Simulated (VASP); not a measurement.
# ZnS (F-43m) in VASP: notebook, part 2 of 2

VASP 6.6.1. The steps go on from the part before.

## Step 3: Single point, r2SCAN

This run uses another cell than the first one, of 18.69 Å³/atom.

Input file POSCAR:

```
ZnS
1.0
    0.0000000000      2.6536100892      2.6536100892
    2.6536100892      0.0000000000      2.6536100892
    2.6536100892      2.6536100892      0.0000000000
Zn S
1 1
Direct
    0.7500000000      0.7500000000      0.7500000000
    0.0000000000      0.0000000000      0.0000000000
```

Input file INCAR.step1:

```
PREC = Accurate
ENCUT = 520
ISMEAR = 0
SIGMA = 0.01
LREAL = False
LASPH = True
NELM = 60
NBANDS = 16
GGA = PE
ALGO = Normal
EDIFF = 1E-4
LWAVE = True
LCHARG = False
```

Input file INCAR.step2:

```
PREC = Accurate
ENCUT = 520
EDIFF = 1E-6
ISMEAR = 0
SIGMA = 0.01
LREAL = False
LASPH = True
NELM = 60
ALGO = Normal
ISIF = 2
LWAVE = False
LCHARG = False
METAGGA = R2SCAN
LMIXTAU = True
NBANDS = 16
ISTART = 1
```

Input file KPOINTS:

```
regular mesh
0
Gamma
  8 8 8
```

Potentials or basis: VASP PAW PBE potentials, release 64 (Zn, S).

The run is started by

```bash
cat potpaw_PBE.64/Zn/POTCAR potpaw_PBE.64/S/POTCAR > POTCAR
cp INCAR.step1 INCAR
mpirun -np 1 vasp_std > vasp.out
cp INCAR.step2 INCAR
mpirun -np 1 vasp_std > vasp.out
```

OUTCAR:

```text
PREC = Accurate
   ENCUT = 520
   EDIFF = 1E-6
   ISMEAR = 0
   LREAL = False
   LASPH = True
   NELM = 60
   ISIF = 2
   METAGGA = R2SCAN
   ISTART = 1

 ion  position               nearest neighbor table
   1  0.750  0.750  0.750-   2 2.30   2 2.30   2 2.30   2 2.30
   2  0.000  0.000  0.000-   1 2.30   1 2.30   1 2.30   1 2.30

  LATTYP: Found a face centered cubic cell.
 ALAT       =     5.3072201784

  Lattice vectors:

 A1 = (   0.0000000000,   2.6536100892,   2.6536100892)
 A2 = (   2.6536100892,   0.0000000000,   2.6536100892)
 A3 = (   2.6536100892,   2.6536100892,   0.0000000000)

Analysis of symmetry for initial positions (statically):
=====================================================================
 Subroutine PRICEL returns:
 Original cell was already a primitive cell.

 Routine SETGRP: Setting up the symmetry group for a
 face centered cubic supercell.

 Subroutine GETGRP returns: Found 24 space group operations
 (whereof 24 operations were pure point group operations)
 out of a pool of 48 trial point group operations.

The static configuration has the point symmetry T_d .

Analysis of symmetry for dynamics (positions and initial velocities):
=====================================================================
 Subroutine PRICEL returns:
 Original cell was already a primitive cell.

 Routine SETGRP: Setting up the symmetry group for a
 face centered cubic supercell.

 Subroutine GETGRP returns: Found 24 space group operations
 (whereof 24 operations were pure point group operations)
 out of a pool of 48 trial point group operations.

The dynamic configuration has the point symmetry T_d .

 Subroutine INISYM returns: Found 24 space group operations
 (whereof 24 operations are pure point group operations),
 and found     1 'primitive' translations

----------------------------------------------------------------------------------------

                                     Primitive cell

  volume of cell :      37.3716

  direct lattice vectors                    reciprocal lattice vectors
     0.000000000  2.653610089  2.653610089    -0.188422558  0.188422558  0.188422558
     2.653610089  0.000000000  2.653610089     0.188422558 -0.188422558  0.188422558
     2.653610089  2.653610089  0.000000000     0.188422558  0.188422558 -0.188422558

  length of vectors
     3.752771377  3.752771377  3.752771377     0.326357443  0.326357443  0.326357443

  position of ions in fractional coordinates (direct lattice)
     0.750000000  0.750000000  0.750000000
     0.000000000  0.000000000  0.000000000

  ion indices of the primitive-cell ions
   primitive index   ion index
                 1           1
                 2           2

----------------------------------------------------------------------------------------

 KPOINTS: regular mesh

Automatic generation of k-mesh.
 Grid dimensions read from file:
 generate k-points for:    8    8    8

 Generating k-lattice:

  Cartesian coordinates                     Fractional coordinates (reciprocal lattice)
    -0.023552820  0.023552820  0.023552820     0.125000000  0.000000000  0.000000000
     0.023552820 -0.023552820  0.023552820     0.000000000  0.125000000  0.000000000
     0.023552820  0.023552820 -0.023552820     0.000000000  0.000000000  0.125000000

  Length of vectors
     0.040794680  0.040794680  0.040794680

  Shift w.r.t. Gamma in fractional coordinates (k-lattice)
     0.000000000  0.000000000  0.000000000

 Subroutine IBZKPT returns following result:
 ===========================================

 Found     29 irreducible k-points:

 Following reciprocal coordinates:
            Coordinates               Weight
  0.000000  0.000000  0.000000      1.000000
  0.125000  0.000000  0.000000      8.000000
  0.250000  0.000000  0.000000      8.000000
  0.375000  0.000000  0.000000      8.000000
  0.500000  0.000000  0.000000      4.000000
  0.125000  0.125000  0.000000      6.000000
[... 16 lines left out ...]
  0.500000  0.250000  0.125000     48.000000
 -0.375000  0.250000  0.125000     24.000000
 [... further k-points ...]
   k-points           NKPTS =     29   k-points in BZ     NKDIM =     29   number of bands    NBANDS=     16
   number of dos      NEDOS =    301   number of ions     NIONS =      2
   total plane-waves  NPLWV =  21952
   dimension x,y,z NGX =    28 NGY =   28 NGZ =   28
   dimension x,y,z NGXF=    56 NGYF=   56 NGZF=   56
   ions per type =               1   1
   NGX,Y,Z   is equivalent  to a cutoff of  12.40, 12.40, 12.40 a.u.
   NGXF,Y,Z  is equivalent  to a cutoff of  24.81, 24.81, 24.81 a.u.
 SYSTEM =  unknown system
   PREC   = accura    normal or accurate (medium, high low for compatibility)
   ISTART =      1    job   : 0-new  1-cont  2-samecut
   ICHARG =      0    charge: 1-file 2-atom 10-const
   ISPIN  =      1    spin polarized calculation?
   LNONCOLLINEAR =      F non collinear calculations
   LSORBIT =      F    spin-orbit coupling
   LASPH  =      T    aspherical Exc in radial PAW
   ENCUT  =  520.0 eV  38.22 Ry    6.18 a.u.   6.98  6.98  6.98*2*pi/ulx,y,z
   NELM   =     60;   NELMIN=  2; NELMDL=  0     # of ELM steps
   EDIFF  = 0.1E-05   stopping-criterion for ELM
   LREAL  =      F    real-space projection
   EDIFFG = 0.1E-04   stopping-criterion for IOM
   NSW    =      0    number of steps for IOM
   IBRION =     -1    ionic relax: 0-MD 1-quasi-New 2-CG
   NFREE  =      0    steps in history (QN), initial steepest desc. (CG)
   ISIF   =      2    stress and relaxation
   ISYM   =      2    0-nonsym 1-usesym 2-fastsym
   POTIM  = 0.5000    time-step for ionic-motion
   TEBEG  =    0.0;   TEEND  =   0.0 temperature during run
   PSTRESS=    0.0 pullay stress
   NELECT =      18.0000    total number of electrons
   NUPDOWN=      -1.0000    fix difference up-down
   EMIN   =  10.00;   EMAX   =-10.00  energy-range for DOS
   EFERMI =   0.00;   METHOD = LEGACY
   ISMEAR =     0;   SIGMA  =   0.01  broadening in eV -4-tet -1-fermi 0-gaus
   EFERMI_NEDOS =   21; number of points for ismear=-14 and -15
   IALGO  =     38    algorithm
   IMIX   =      4    mixing-type and parameters
     AMIX     =   0.40;   BMIX     =  1.00
     AMIX_MAG =   1.60;   BMIX_MAG =  1.00
  volume/ion in A,a.u.               =      18.69       126.10
  Fermi-wavevector in a.u.,A,eV,Ry     =   1.283272  2.425032 22.405881  1.646786
  Thomas-Fermi vector in A             =   2.415534
   LORBIT       =      0    0 simple, 1 ext, 2 COOP (PROOUT), +10 PAW based schemes
   METAGGA = R2SCAN    functional components
   LHFCALC =     F    Hartree Fock is set to
   AEXX    =    0.0000 exact exchange contribution
   IVDW    =     0    specifies the selected vdW correction
   LEPSILON=     F    determine dielectric tensor
   LRPA    =     F    only Hartree local field effects (RPA)
 non-spin polarized calculation
 Gauss-broadening in eV      SIGMA  =   0.01
  energy-cutoff  :      520.00
  volume of cell :       37.37
 maximum number of plane-waves:      1036
   NGX = 13   NGY = 13   NGZ = 13

 number of electron      18.0000017 magnetization

 Free energy of the ion-electron system (eV)
  ---------------------------------------------------
  ext. energy  EPLUGINS =         0.00000000
  ---------------------------------------------------
  free energy    TOTEN  =       -18.84549758 eV

  energy without entropy =      -18.84549758  energy(sigma->0) =      -18.84549758

 E-fermi :   2.3984     XC(G=0): -10.5618

 val. band max:        2.3580541648   @ k =   0.0000   0.0000   0.0000
 cond. band min:       5.2899655426   @ k =   0.0000   0.0000   0.0000
 fundamental gap:      2.9319113779
 Fermi energy:         2.3984060835

 k-point     1 :       0.0000    0.0000    0.0000
  band No.  band energies     occupation
      1     -11.7247      2.00000
      2      -4.3766      2.00000
      3      -4.3766      2.00000
      4      -4.3766      2.00000
      5      -3.7586      2.00000
      6      -3.7586      2.00000
[... 8 lines left out ...]
     15      14.7195      0.00000
     16      15.2364      0.00000
[... 419 lines left out ...]
 k-point    24 :      -0.3750    0.2500    0.1250
  band No.  band energies     occupation
      1     -10.5008      2.00000
      2      -4.2278      2.00000
      3      -4.1566      2.00000
      4      -3.8386      2.00000
      5      -3.7473      2.00000
      6      -3.4664      2.00000
[... 8 lines left out ...]
     15      16.7148      0.00000
     16      17.6463      0.00000

 [... further k-points ...]

------------------------ aborting loop because EDIFF is reached ----------------------------------------

  FORCE on cell =-STRESS in cart. coord.  units (eV):
  Direction    XX          YY          ZZ          XY          YZ          ZX
  --------------------------------------------------------------------------------------
  -------------------------------------------------------------------------------------
  Total        0.9343911      0.9343911      0.9343911      0.0000000      0.0000000      0.0000000
  in kB       40.0588030     40.0588030     40.0588030      0.0000000      0.0000000      0.0000000
  external PRESSURE =      40.0588030 kB  Pullay stress =       0.0000000 kB

 VOLUME and BASIS-vectors are now :
 -----------------------------------------------------------------------------
  energy-cutoff  :      520.00
  volume of cell :       37.37
      direct lattice vectors                 reciprocal lattice vectors
     0.000000000  2.653610089  2.653610089    -0.188422558  0.188422558  0.188422558
     2.653610089  0.000000000  2.653610089     0.188422558 -0.188422558  0.188422558
     2.653610089  2.653610089  0.000000000     0.188422558  0.188422558 -0.188422558

 POSITION                                       TOTAL-FORCE (eV/Angst)
 -----------------------------------------------------------------------------------
      3.98042      3.98042      3.98042        -0.000000     -0.000000     -0.000000
      0.00000      0.00000      0.00000         0.000000      0.000000      0.000000
 -----------------------------------------------------------------------------------
    total drift:                                0.000015      0.000015      0.000015

  FREE ENERGIE OF THE ION-ELECTRON SYSTEM (eV)
  ---------------------------------------------------
  free  energy   TOTEN  =       -18.8454975847 eV

  energy  without entropy=      -18.8454975847  energy(sigma->0) =      -18.84549758
```

OUTCAR.step1:

```text
PREC = Accurate
   ENCUT = 520
   ISMEAR = 0
   LREAL = False
   LASPH = True
[... 677 lines left out ...]
      3.98042      3.98042      3.98042        -0.000000      0.000000     -0.000000
      0.00000      0.00000      0.00000         0.000000     -0.000000      0.000000
 -----------------------------------------------------------------------------------
    total drift:                                0.000002      0.000002      0.000002

  FREE ENERGIE OF THE ION-ELECTRON SYSTEM (eV)
  ---------------------------------------------------
  free  energy   TOTEN  =        -6.7947380203 eV

  energy  without entropy=       -6.7947380203  energy(sigma->0) =       -6.79473802
```

Run time: 70 s. Hardware: 1 thread of Intel Xeon Platinum 8259CL at 2.50GHz (Skylake/Cascade Lake), shared host; peak memory 0.17 GiB.

What came out:

```
Free energy            : -18.8455 eV
Pressure               : 4.0 GPa
Band gap on the k mesh : 2.93 eV
```

Caveat: the cell stands under pressure; the PAW data sets were made with another functional, which shifts forces and pressure a little.

## Step 4: Single point, r2SCAN

This run uses another cell than the first one, of 19.09 Å³/atom.

Input file POSCAR:

```
ZnS
1.0
    0.0000000000      2.6727052152      2.6727052152
    2.6727052152      0.0000000000      2.6727052152
    2.6727052152      2.6727052152      0.0000000000
Zn S
1 1
Direct
    0.7500000000      0.7500000000      0.7500000000
    0.0000000000      0.0000000000      0.0000000000
```

Input file INCAR.step1:

```
ALGO = Normal
EDIFF = 1E-4
ENCUT = 520
GGA = PE
ISMEAR = 0
LASPH = T
LCHARG = F
LREAL = F
LWAVE = T
NBANDS = 16
NELM = 60
PREC = Accurate
SIGMA = 0.01
```

Input file INCAR.step2:

```
ALGO = Normal
EDIFF = 1E-6
ENCUT = 520
ISIF = 2
ISMEAR = 0
ISTART = 1
LASPH = T
LCHARG = F
LMIXTAU = T
LREAL = F
LWAVE = F
METAGGA = R2SCAN
NBANDS = 16
NELM = 60
PREC = Accurate
SIGMA = 0.01
```

Input file KPOINTS:

```
k-points
0
Gamma
  8 8 8
```

The run is started by

```bash
cat potpaw_PBE.64/Zn/POTCAR potpaw_PBE.64/S/POTCAR > POTCAR
cp INCAR.step1 INCAR
mpirun -np 1 vasp_std > vasp.out
cp INCAR.step2 INCAR
mpirun -np 1 vasp_std > vasp.out
```

Run time: 72 s. Hardware: 1 thread of Intel Xeon Platinum 8259CL at 2.50GHz (Skylake/Cascade Lake), shared host; peak memory 0.17 GiB.

Results (log left out):

| Property | Result |
| --- | --- |
| Free energy | -18.8605 eV |
| Pressure | 2.0 GPa |
| Band gap on the k mesh | 2.83 eV |

Levels at points of the mesh, in eV from the valence-band top:
| k point | band 7 | band 8 | band 9 | band 10 | band 11 | band 12 |
| --- | --- | --- | --- | --- | --- | --- |
| (0.00, 0.00, 0.00) | 0.00 | 0.00 | 0.00 | 2.83 | 6.87 | 6.88 |
| (0.50, 0.00, 0.00) | -5.62 | -0.94 | -0.94 | 3.88 | 7.37 | 7.37 |
| (0.50, 0.50, 0.00) | -4.75 | -2.41 | -2.41 | 3.65 | 4.47 | 12.02 |

Caveat: the PAW data sets were made with another functional, which shifts forces and pressure a little.

## Step 5: Summary

```csv
cell,gap on the mesh (eV),pressure (GPa)
"a = 3.716 Å, angles 60.0°, 2 atoms",3.07,7.0
"a = 3.753 Å, angles 60.0°, 2 atoms",2.93,4.0
"a = 3.780 Å, angles 60.0°, 2 atoms",2.83,2.0
```

Alike in all rows: task single point; level r2SCAN; potentials or basis VASP PAW PBE potentials, release 64 (Zn, S); no spin polarisation; k mesh 8 × 8 × 8; cutoff (eV) 520; smearing gaussian 0.01 eV.

Caveats: the PAW data sets were made with another functional, which shifts forces and pressure a little; the cell stands under pressure (at least some runs).

Total energies depend on the potentials used, so only differences within one code and one set of settings carry meaning.
